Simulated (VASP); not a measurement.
# RaI2 (R-3m) in VASP: relaxation of the atoms with PBEsol

Aim: the relaxation of the atoms of RaI2 with PBEsol.

All numbers are computed with VASP 6.6.1; they aren't measurements. Logs are shortened: lines on timing, memory, paths and dates and some standing lists are left out, and cuts for length are marked.

## (1) The cell of the first run

Symmetry: R-3m, No. 166, trigonal system. Conventional cell: a = 5.279 Å, b = 5.279 Å, c = 28.131 Å, α = 90.00°, β = 90.00°, γ = 120.00°. Within 4.6 Å of Ra (site symmetry -3m) lie 6 I at 3.51 Å. Within 4.7 Å of I (site symmetry 3m) lie 3 Ra at 3.51 Å and 3 I at 4.61 Å.

## (2) Relaxation of the atoms, PBEsol

The input, INCAR:

```
SYSTEM = RaI2
PREC = Accurate ; ENCUT = 520
EDIFF = 1E-6 ; ISMEAR = 0
SIGMA = 0.05 ; LREAL = .FALSE.
LASPH = .TRUE. ; NELM = 100
ALGO = Normal ; ISIF = 2
LWAVE = .FALSE. ; LCHARG = .FALSE.
GGA = PS ; IBRION = 2
NSW = 60 ; EDIFFG = -0.001
```

The input, KPOINTS:

```
regular mesh
0
G
  6 6 6
  0 0 0
```

The input, POSCAR:

```
RaI2
1.0
    2.6394314396      1.5238764522      9.3768527527
   -2.6394314396      1.5238764522      9.3768527527
    0.0000000000     -3.0477529044      9.3768527527
Ra I
1 2
Direct
    0.0000000000      0.0000000000      0.0000000000
    0.2717775121      0.2717775121      0.2717775121
    0.7282224879      0.7282224879      0.7282224879
```

Potentials or basis: VASP PAW PBE potentials, release 64 (Ra_sv, I).

Started as:

```
> cat potpaw_PBE.64/Ra_sv/POTCAR potpaw_PBE.64/I/POTCAR > POTCAR
> mpirun -np 1 vasp_std > vasp.out
```

OUTCAR:

```text
SYSTEM = RaI2
   PREC = Accurate
   ENCUT = 520
   EDIFF = 1E-6
   ISMEAR = 0
   LREAL = .FALSE.
   LASPH = .TRUE.
   NELM = 100
   ISIF = 2
   GGA = PS
   IBRION = 2
   NSW = 60
   EDIFFG = -0.001

 ion  position               nearest neighbor table
   1  0.000  0.000  0.000-   3 3.51   3 3.51   2 3.51   2 3.51   3 3.51   2 3.51
   2  0.272  0.272  0.272-   1 3.51   1 3.51   1 3.51
   3  0.728  0.728  0.728-   1 3.51   1 3.51   1 3.51

  LATTYP: Found a trigonal (rhomboedric) cell.
 ALAT       =     9.8597244034
 COS(alpha) =     0.8566752427

  Lattice vectors:

 A1 = (   2.6394314396,   1.5238764522,   9.3768527527)
 A2 = (  -2.6394314396,   1.5238764522,   9.3768527527)
 A3 = (   0.0000000000,  -3.0477529044,   9.3768527527)

Analysis of symmetry for initial positions (statically):
=====================================================================
 Subroutine PRICEL returns:
 Original cell was already a primitive cell.

 Routine SETGRP: Setting up the symmetry group for a
 trigonal (rhombohedral) supercell.

 Subroutine GETGRP returns: Found 12 space group operations
 (whereof 12 operations were pure point group operations)
 out of a pool of 12 trial point group operations.

The static configuration has the point symmetry D_3d.

Analysis of symmetry for dynamics (positions and initial velocities):
=====================================================================
 Subroutine PRICEL returns:
 Original cell was already a primitive cell.

 Routine SETGRP: Setting up the symmetry group for a
 trigonal (rhombohedral) supercell.

 Subroutine GETGRP returns: Found 12 space group operations
 (whereof 12 operations were pure point group operations)
 out of a pool of 12 trial point group operations.

The dynamic configuration has the point symmetry D_3d.

 Subroutine INISYM returns: Found 12 space group operations
 (whereof 12 operations are pure point group operations),
 and found     1 'primitive' translations

----------------------------------------------------------------------------------------

                                     Primitive cell

  volume of cell :     226.2916

  direct lattice vectors                    reciprocal lattice vectors
     2.639431440  1.523876452  9.376852753     0.189434737  0.109370196  0.035548530
    -2.639431440  1.523876452  9.376852753    -0.189434737  0.109370196  0.035548530
     0.000000000 -3.047752904  9.376852753     0.000000000 -0.218740393  0.035548530

  length of vectors
     9.859724403  9.859724403  9.859724403     0.221610147  0.221610147  0.221610147

  position of ions in fractional coordinates (direct lattice)
     0.000000000  0.000000000  0.000000000
     0.271777512  0.271777512  0.271777512
     0.728222488  0.728222488  0.728222488

  ion indices of the primitive-cell ions
   primitive index   ion index
                 1           1
                 2           2
                 3           3

----------------------------------------------------------------------------------------

 KPOINTS: regular mesh

Automatic generation of k-mesh.
 Grid dimensions read from file:
 generate k-points for:    6    6    6

 Generating k-lattice:

  Cartesian coordinates                     Fractional coordinates (reciprocal lattice)
     0.031572456  0.018228366  0.005924755     0.166666667  0.000000000  0.000000000
    -0.031572456  0.018228366  0.005924755     0.000000000  0.166666667  0.000000000
     0.000000000 -0.036456732  0.005924755     0.000000000  0.000000000  0.166666667

  Length of vectors
     0.036935025  0.036935025  0.036935025

  Shift w.r.t. Gamma in fractional coordinates (k-lattice)
     0.000000000  0.000000000  0.000000000

 Subroutine IBZKPT returns following result:
 ===========================================

 Found     32 irreducible k-points:

 Following reciprocal coordinates:
            Coordinates               Weight
  0.000000  0.000000  0.000000      1.000000
  0.166667  0.000000 -0.000000      6.000000
  0.333333  0.000000  0.000000      6.000000
  0.500000  0.000000  0.000000      3.000000
  0.166667  0.166667 -0.000000      6.000000
  0.333333  0.166667  0.000000     12.000000
[... 16 lines left out ...]
  0.500000  0.500000  0.166667      6.000000
 -0.333333  0.500000  0.166667     12.000000
 [... further k-points ...]
   k-points           NKPTS =     32   k-points in BZ     NKDIM =     32   number of bands    NBANDS=     16
   number of dos      NEDOS =    301   number of ions     NIONS =      3
   total plane-waves  NPLWV = 512000
   dimension x,y,z NGX =    80 NGY =   80 NGZ =   80
   dimension x,y,z NGXF=   160 NGYF=  160 NGZF=  160
   ions per type =               1   2
   NGX,Y,Z   is equivalent  to a cutoff of  13.49, 13.49, 13.49 a.u.
   NGXF,Y,Z  is equivalent  to a cutoff of  26.98, 26.98, 26.98 a.u.
 SYSTEM =  RaI2
   PREC   = accura    normal or accurate (medium, high low for compatibility)
   ISTART =      0    job   : 0-new  1-cont  2-samecut
   ICHARG =      2    charge: 1-file 2-atom 10-const
   ISPIN  =      1    spin polarized calculation?
   LNONCOLLINEAR =      F non collinear calculations
   LSORBIT =      F    spin-orbit coupling
   LASPH  =      T    aspherical Exc in radial PAW
   ENCUT  =  520.0 eV  38.22 Ry    6.18 a.u.  18.33 18.33 18.33*2*pi/ulx,y,z
   NELM   =    100;   NELMIN=  2; NELMDL= -5     # of ELM steps
   EDIFF  = 0.1E-05   stopping-criterion for ELM
   LREAL  =      F    real-space projection
   EDIFFG = -.1E-02   stopping-criterion for IOM
   NSW    =     60    number of steps for IOM
   IBRION =      2    ionic relax: 0-MD 1-quasi-New 2-CG
   NFREE  =      1    steps in history (QN), initial steepest desc. (CG)
   ISIF   =      2    stress and relaxation
   ISYM   =      2    0-nonsym 1-usesym 2-fastsym
   POTIM  = 0.5000    time-step for ionic-motion
   TEBEG  =    0.0;   TEEND  =   0.0 temperature during run
   PSTRESS=    0.0 pullay stress
   NELECT =      24.0000    total number of electrons
   NUPDOWN=      -1.0000    fix difference up-down
   EMIN   =  10.00;   EMAX   =-10.00  energy-range for DOS
[... 5 lines left out ...]
     AMIX     =   0.40;   BMIX     =  1.00
     AMIX_MAG =   1.60;   BMIX_MAG =  1.00
  volume/ion in A,a.u.               =      75.43       509.03
  Fermi-wavevector in a.u.,A,eV,Ry     =   0.774918  1.464383  8.170270  0.600498
  Thomas-Fermi vector in A             =   1.877076
   LORBIT       =      0    0 simple, 1 ext, 2 COOP (PROOUT), +10 PAW based schemes
   GGA     = PS    functional components
   LHFCALC =     F    Hartree Fock is set to
   AEXX    =    0.0000 exact exchange contribution
   IVDW    =     0    specifies the selected vdW correction
   LEPSILON=     F    determine dielectric tensor
   LRPA    =     F    only Hartree local field effects (RPA)
 conjugate gradient relaxation of ions
 non-spin polarized calculation
 Gauss-broadening in eV      SIGMA  =   0.05
  energy-cutoff  :      520.00
  volume of cell :      226.29
 maximum number of plane-waves:      6108
 NGX is ok and might be reduce to    80
   NGX = 37   NGY = 37   NGZ = 37

--------------------------------------- Ionic step        1  -------------------------------------------

 number of electron      24.0000000 magnetization

 Free energy of the ion-electron system (eV)
  ---------------------------------------------------
  ext. energy  EPLUGINS =         0.00000000
  ---------------------------------------------------
  free energy    TOTEN  =       -10.07453675 eV

  energy without entropy =      -10.07453675  energy(sigma->0) =      -10.07453675

------------------------ aborting loop because EDIFF is reached ----------------------------------------

  FORCE on cell =-STRESS in cart. coord.  units (eV):
  Direction    XX          YY          ZZ          XY          YZ          ZX
  --------------------------------------------------------------------------------------
  -------------------------------------------------------------------------------------
  Total        0.0008844      0.0008844     -0.0060965     -0.0000000      0.0000000     -0.0000000
  in kB        0.0062617      0.0062617     -0.0431644     -0.0000000      0.0000000     -0.0000000
  external PRESSURE =      -0.0102137 kB  Pullay stress =       0.0000000 kB
[... 96 lines left out ...]
  energy  without entropy=      -10.0745598176  energy(sigma->0) =      -10.07455982

--------------------------------------- Ionic step        4  -------------------------------------------

 number of electron      24.0000000 magnetization

 Free energy of the ion-electron system (eV)
  ---------------------------------------------------
  ext. energy  EPLUGINS =         0.00000000
  ---------------------------------------------------
  free energy    TOTEN  =       -10.07457350 eV

  energy without entropy =      -10.07457350  energy(sigma->0) =      -10.07457350

 E-fermi :  -1.4686     XC(G=0):  -5.7629

 val. band max:       -1.7247108903   @ k =  -0.1667   0.1667   0.0000
 cond. band min:       2.4110800642   @ k =   0.0000   0.0000   0.0000
 fundamental gap:      4.1357909545
 Fermi energy:        -1.4685598583

 k-point     1 :       0.0000    0.0000    0.0000
  band No.  band energies     occupation
      1     -29.6882      2.00000
      2     -12.5591      2.00000
      3     -12.2731      2.00000
      4     -11.4079      2.00000
      5     -11.4079      2.00000
      6     -10.9396      2.00000
[... 8 lines left out ...]
     15       3.2990      0.00000
     16       4.1093      0.00000
[... 420 lines left out ...]
  band No.  band energies     occupation
      1     -29.6845      2.00000
      2     -12.6708      2.00000
      3     -12.3345      2.00000
      4     -11.4995      2.00000
      5     -11.2738      2.00000
      6     -10.9090      2.00000
[... 8 lines left out ...]
     15       4.2076      0.00000
     16       4.5744      0.00000

 [... further k-points ...]

------------------------ aborting loop because EDIFF is reached ----------------------------------------

  FORCE on cell =-STRESS in cart. coord.  units (eV):
  Direction    XX          YY          ZZ          XY          YZ          ZX
  --------------------------------------------------------------------------------------
  -------------------------------------------------------------------------------------
  Total       -0.0307687     -0.0307687     -0.0377467      0.0000000      0.0000000      0.0000000
  in kB       -0.2178468     -0.2178468     -0.2672518      0.0000000      0.0000000      0.0000000
  external PRESSURE =      -0.2343151 kB  Pullay stress =       0.0000000 kB
[... 18 lines left out ...]
  FREE ENERGIE OF THE ION-ELECTRON SYSTEM (eV)
  ---------------------------------------------------
  free  energy   TOTEN  =       -10.0745734951 eV

  energy  without entropy=      -10.0745734951  energy(sigma->0) =      -10.07457350

 reached required accuracy - stopping structural energy minimisation
```

Wall time 23 min (1 thread of Intel Xeon Platinum 8259CL at 2.50GHz (Skylake/Cascade Lake), shared host); peak memory 1.1 GiB.

Results:

| Property | Result |
| --- | --- |
| Free energy | -10.0746 eV |
| Energy gained by relaxing | 0.0 meV/atom |
| Ionic steps | 4 |
| Pressure after relaxing | 0.0 GPa |
| Band gap on the k mesh | 4.14 eV (least direct gap 4.20 eV) |

Final structure:
```yaml
crystal:
  lattice:
    - [2.63943, 1.52388, 9.37685]
    - [-2.63943, 1.52388, 9.37685]
    - [0.00000, -3.04775, 9.37685]
  atoms:
    - { symbol: Ra, position: [0.00000, 0.00000, 0.00000] }
    - { symbol: I, position: [0.27163, 0.27163, 0.27163] }
    - { symbol: I, position: [0.72837, 0.72837, 0.72837] }
```

Levels at points of the mesh, in eV from the valence-band top:
| k point | band 9 | band 10 | band 11 | band 12 | band 13 | band 14 | band 15 | band 16 |
| --- | --- | --- | --- | --- | --- | --- | --- | --- |
| (0.00, 0.00, 0.00) | -0.86 | -0.10 | -0.10 | -0.07 | 4.14 | 5.02 | 5.02 | 5.83 |
| (0.50, 0.00, 0.00) | -0.55 | -0.37 | -0.30 | -0.18 | 4.42 | 5.83 | 6.30 | 6.44 |
| (0.50, 0.50, 0.00) | -0.56 | -0.34 | -0.30 | -0.17 | 4.39 | 5.70 | 6.05 | 6.45 |
| (0.50, 0.50, 0.50) | -0.86 | -0.14 | -0.10 | -0.10 | 4.38 | 5.03 | 5.03 | 5.68 |

Caveat: the PAW data sets were made with another functional, which shifts forces and pressure a little; spin-orbit coupling is left out, which moves the levels of the heavy elements. A k mesh can miss the band edges.
